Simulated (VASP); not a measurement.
Write the native input for VASP 6.6.1 that does the following.

- Task: single point
- Functional: PBE
- Potentials or basis: VASP PAW PBE potentials, release 64 (Ga_d, Te, O)
- Cutoff: 520 eV
- k mesh: 8 × 8 × 6
- Occupations: gaussian, width 0.1 eV
- Spin: no spin polarisation
- Dipole correction: no
- Further INCAR settings: ALGO = Normal; EDIFF = 1e-06; NBANDS = 38

The structure of Ga3Te2O lies in POSCAR:

```
Ga3Te2O
1.0
    4.7468922092      0.0000000000      0.0000000000
    0.0000000000      5.6849745832      0.0000000000
    0.0000000000      0.0000000000      5.7061465176
Ga Te O
3 2 1
Direct
    0.7484375094      0.0000000000      0.5000000000
    0.2515624906      0.0000000000      0.5000000000
    0.0000000000      0.5000000000      0.0000000000
    0.0000000000      0.0000000000      0.0000000000
    0.0000000000      0.5000000000      0.5000000000
    0.5000000000      0.0000000000      0.0000000000
```

The cell was generated, and may not be a known phase.

The input as run:

INCAR

```
SYSTEM = Ga3Te2O
  PREC = Accurate
  ENCUT = 520
  EDIFF = 1E-6
  ISMEAR = 0
  SIGMA = 0.1
  LREAL = .FALSE.
  LASPH = .TRUE.
  NELM = 60
  ALGO = Normal
  ISIF = 2
  LWAVE = .FALSE.
  LCHARG = .FALSE.
  GGA = PE
  NBANDS = 38
```

KPOINTS

```
Automatic mesh
0
G
  8 8 6
  0 0 0
```

Potentials or basis: VASP PAW PBE potentials, release 64 (Ga_d, Te, O).

Command:

```sh
$ cat potpaw_PBE.64/Ga_d/POTCAR potpaw_PBE.64/Te/POTCAR potpaw_PBE.64/O/POTCAR > POTCAR
$ mpirun -np 1 vasp_std > vasp.out
```

Results of the run:

The pressure is 0.0 GPa and the band gap on the k mesh is zero (an odd number of electrons rules out a gap without spin polarisation).

Caveat: spin-orbit coupling is left out, which moves the levels of the heavy elements; an odd number of electrons without spin polarisation forces a metal; a magnetic or distorted state may lie lower.

Run time: 9.7 min on 1 thread of Intel(R) Xeon(R) Platinum 8259CL CPU @ 2.50GHz (Skylake/Cascade Lake), with other jobs on the host, peak memory 0.6 GiB.
